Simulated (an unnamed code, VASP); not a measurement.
**BiPt3: VASP beside the unnamed code**

Contents of INCAR:

```
  PREC = Accurate
  ENCUT = 520
  EDIFF = 1E-6
  ISMEAR = 1
  SIGMA = 0.05
  LREAL = False
  LASPH = True
  NELM = 80
  ALGO = Normal
  ISIF = 2
  LWAVE = False
  LCHARG = False
  GGA = PE
  IVDW = 13
  NBANDS = 30
```

Contents of KPOINTS:

```
Automatic mesh
0
Gamma
  4 4 4
```

The input POSCAR:

```
BiPt3
1.0
    4.2461394192      0.0262860433     -0.0335339231
    0.0262860433      4.1837836932     -0.0181596327
   -0.0335339231     -0.0181596327      4.1514976833
Bi Pt
1 3
Direct
    0.9300000000      0.9932400000      0.9601700000
    0.0006700000      0.4843600000      0.5018600000
    0.5310400000      0.0087000000      0.5046500000
    0.5212500000      0.5225600000      0.0232200000
```

Input for the unnamed code:

```yaml
crystal:
  lattice:
    - [4.246139419183105, 0.026286043323934492, -0.033533923101061895]
    - [0.026286043323934492, 4.183783693166662, -0.018159632664731046]
    - [-0.033533923101061895, -0.018159632664731046, 4.1514976832503665]
  atoms:
    - { symbol: Bi, position: [0.93, 0.99324, 0.96017] }
    - { symbol: Pt, position: [0.00067, 0.48436, 0.50186] }
    - { symbol: Pt, position: [0.53104, 0.0087, 0.50465] }
    - { symbol: Pt, position: [0.52125, 0.52256, 0.02322] }
basis:
  ecutwfc: 540.0
  xc_grid: 2
kpoints:
  mp_grid:
    grid: [4, 4, 4]
hamiltonian:
  xc: pbe
  dispersion: d4
scf:
  convergence:
    dr2_threshold: 1.0e-09
  occupations:
    method: cold
    width: 0.05
output:
  forces: true
  stress: true
```

Alike in both runs: task single point; functional PBE; dispersion D4; k mesh 4 × 4 × 4; no spin polarisation.

|  | VASP | unnamed code |
| --- | --- | --- |
| version | VASP 6.6.1 | unnamed code |
| potentials or method | VASP PAW PBE potentials, release 64 (Bi_d, Pt), cutoff 520 eV | plane waves, PAW |
| occupations | methfessel-paxton of order 1, width 0.05 eV | cold, width 0.05 eV |
| valence electrons in the cell | 45 | 69 |

```tsv
	VASP	unnamed code	unnamed code less VASP
pressure (GPa)	0.6	0.7	+0.05
traceless stress, the component that is largest in VASP (GPa)	4.16	4.12	-0.038
rms of the force components (eV/Å)	1.347	1.331	-0.0160
```

Atom by atom the forces differ by 0.017 eV/Å (rms over components). VASP's potentials hold 45 valence electrons a cell and the unnamed code's 69, so a difference there can come from the potentials and not from the codes. The unnamed code's warnings: stress scf threshold loose.

The k mesh is coarse, so the values compare programs but aren't converged. Neither program's run includes spin-orbit coupling.
